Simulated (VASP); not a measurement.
NbSnSe4:

```
Nb Sn Se
1.0
     0.00000    4.14280    4.14280
     4.14280    0.00000    4.14280
     4.14280    4.14280    0.00000
Nb Sn Se
1 1 4
Direct
  0.50000 0.50000 0.50000
  0.75000 0.75000 0.75000
  0.12616 0.62152 0.12616
  0.12616 0.12616 0.62152
  0.12616 0.12616 0.12616
  0.62152 0.12616 0.12616
```

The cell was built from a structure type or drawn by symmetry, and may not be a known phase.

```yaml
Program: VASP 6.6.1
Task: relaxation of cell and atoms
Functional: PBE
Potentials_or_basis: VASP PAW PBE potentials, release 64 (Nb_sv, Sn_d, Se)
Cutoff: 500 eV
k_mesh: 3 × 3 × 3
Occupations: gaussian, width 0.15 eV
Spin: no spin polarisation
```

At the start: pressure -5.8 GPa; volume 23.70 Å³/atom.

Q: Where does the relaxation end?

A: Over 5 steps the energy falls by 45.7 meV/atom and the volume is 21.45 Å³/atom (-9.5 %); space group F-43m (No. 216, to 0.1 Å) before and after.

The path:
| step | energy change (eV) | largest force (eV/Å) | pressure (GPa) | volume (Å³) |
| --- | --- | --- | --- | --- |
| 1 | 0.0000 | 0.0759 | -5.76 | 142.20 |
| 2 | -0.2557 | 0.0980 | 1.86 | 125.37 |
| 3 | -0.2730 | 0.0967 | 0.03 | 128.42 |
| 4 | -0.2729 | 0.0966 | -0.12 | 128.69 |
| 5 | -0.2741 | 0.0373 | -0.11 | 128.67 |

Final structure:
```
Nb Sn Se
1.0
     0.00000    4.00702    4.00702
     4.00702    0.00000    4.00702
     4.00702    4.00702    0.00000
Nb Sn Se
1 1 4
Direct
  0.50000 0.50000 0.50000
  0.75000 0.75000 0.75000
  0.12564 0.62308 0.12564
  0.12564 0.12564 0.62308
  0.12564 0.12564 0.12564
  0.62308 0.12564 0.12564
```

Caveat: the k points lie up to 0.45 Å⁻¹ apart in the final cell, too coarse for converged energies and pressures of a metal; the relaxation stopped at a loose force limit of 0.08 eV/Å, so its end isn't a converged minimum.

The PBE cell relaxation behind this (6 atoms in its input) took 2.3 min (wall time) on one MPI rank of Intel Xeon Platinum 8488C (Sapphire Rapids). Command: `mpirun -np 1 vasp_std > vasp.out`. The host was shared, so the time is rough.
